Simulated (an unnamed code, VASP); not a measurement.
# Na: VASP beside the unnamed code

File INCAR:

```
PREC = Accurate
ENCUT = 520
EDIFF = 1E-6
ISMEAR = 0
SIGMA = 0.15
LREAL = False
LASPH = True
NELM = 100
ALGO = Normal
ISIF = 2
LWAVE = False
LCHARG = False
GGA = PS
NBANDS = 10
```

File KPOINTS:

```
Automatic mesh
0
Gamma
  16 16 16
```

The input POSCAR:

```
Na
1.0
   -1.7704000000      1.7704000000      2.5685500000
    1.7704000000     -1.7704000000      2.5685500000
    1.7704000000      1.7704000000     -2.5685500000
Na
1
Direct
    0.0000000000      0.0000000000      0.0000000000
```

Input for the unnamed code:

```yaml
crystal:
  lattice:
    - [-1.7704, 1.7704, 2.56855]
    - [1.7704, -1.7704, 2.56855]
    - [1.7704, 1.7704, -2.56855]
  atoms:
    - { symbol: Na, position: [0.0, 0.0, 0.0] }
basis:
  ecutwfc: 520.0
kpoints:
  mp_grid: { grid: [16, 16, 16] }
hamiltonian:
  xc: pbesol
scf:
  occupations: { method: gaussian, width: 0.15 }
output:
  forces: true
  stress: true
  eigenvalues: true
```

Alike in both runs: task single point; functional PBEsol; k mesh 16 × 16 × 16; occupations gaussian, width 0.15 eV; no spin polarisation.

```csv
,VASP,unnamed code
version,VASP 6.6.1,unnamed code
potentials or method,"VASP PAW PBE potentials, release 64 (Na_pv)","scalar-relativistic, plane waves, PAW"
plane-wave cutoff (eV),520,520
valence electrons in the cell,7,9
```

|  | VASP | unnamed code | unnamed code less VASP |
| --- | --- | --- | --- |
| gap on the k mesh at the Fermi level (eV) | none | none | - |
| pressure (GPa) | 1.2 | 1.2 | +0.04 |
| traceless stress, the component that is largest in VASP (GPa) | -0.07 | -0.07 | +0.001 |

VASP's potentials were made for PBE, not for PBEsol. A gap of «none» marks a metal or a gap that the smearing closes. VASP's potentials hold 7 valence electrons a cell and the unnamed code's 9, so a difference there can come from the potentials and not from the codes.

Time and hardware:

- unnamed code: 6.9 s of wall time on 1 thread of an Arm Neoverse V1, started by `dft run input.yaml --threads 1 --pin off --max-ram 2048MiB --backend cpu --events-out ev --progress --plain --runs-dir out`.

Each run was timed once on a shared host, so it is rough. A time includes anything else that the run computed. The unnamed code was a development build. These times show the scale of the cost.
